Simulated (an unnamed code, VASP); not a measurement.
YH3O3 in VASP and in the unnamed code

```
Y H O
1.0
     6.36691    0.00000    0.00000
     0.00000    3.48443    0.00000
    -3.06596    0.00000    5.68921
Y H O
2 6 6
Cartesian
  0.0918 1.7422 3.8544
  3.1416 0.0000 1.8684
  4.9649 1.7422 0.7892
  1.2530 1.7422 0.7652
  3.3097 1.7422 3.9503
  -1.8005 0.0000 4.8909
  1.9763 0.0000 4.9538
  -0.0597 0.0000 1.7548
  4.7869 1.7422 1.7463
  2.1870 1.7422 0.4944
  2.5173 1.7422 3.3846
  -1.5637 0.0000 3.9476
  1.0411 0.0000 5.2208
  0.7195 0.0000 2.3384
```

Alike in both runs: task electric field gradients; functional r2SCAN; k mesh 4 × 7 × 4; occupations fermi-dirac, width 0.02 eV; no spin polarisation.

|  | VASP | unnamed code |
| --- | --- | --- |
| version | VASP 6.6.1 | unnamed code |
| potentials or method | VASP PAW PBE potentials, release 64 (Y_sv, H_h, O_h) | plane-wave PAW, scalar-relativistic |
| plane-wave cutoff (eV) | 910 | 500 |
| valence electrons in the cell | 64 | 64 |

```csv
,VASP,unnamed code,unnamed code less VASP
gap on the k mesh at the Fermi level (eV),4.46,4.46,+0.002
rms of the force components (eV/Å),0.201,0.219,+0.0176
size of Vzz on the site where it differs most (V/Å²),61.6,65.0,+3.40
```

VASP's potentials were made for PBE, not for r2SCAN. Atom by atom the forces differ by 0.018 eV/Å (rms over components). The functional is the same, so the differences come from potentials, cutoffs and numerics.

Noted on VASP's run: the cutoff is under 1.25 times that of the potentials, so the pressure is a little rough.

Time and hardware:

- unnamed code: 76 s of wall time on 1 thread of an Arm Neoverse V2, started by `dft run input.yaml --threads 1 --pin off --max-ram 2560MiB --backend cpu --events-out ev --progress --plain --runs-dir out`.

Each time is that of a single run on a shared host, so it is rough. A time includes anything else that the run computed. The unnamed code was a development build.
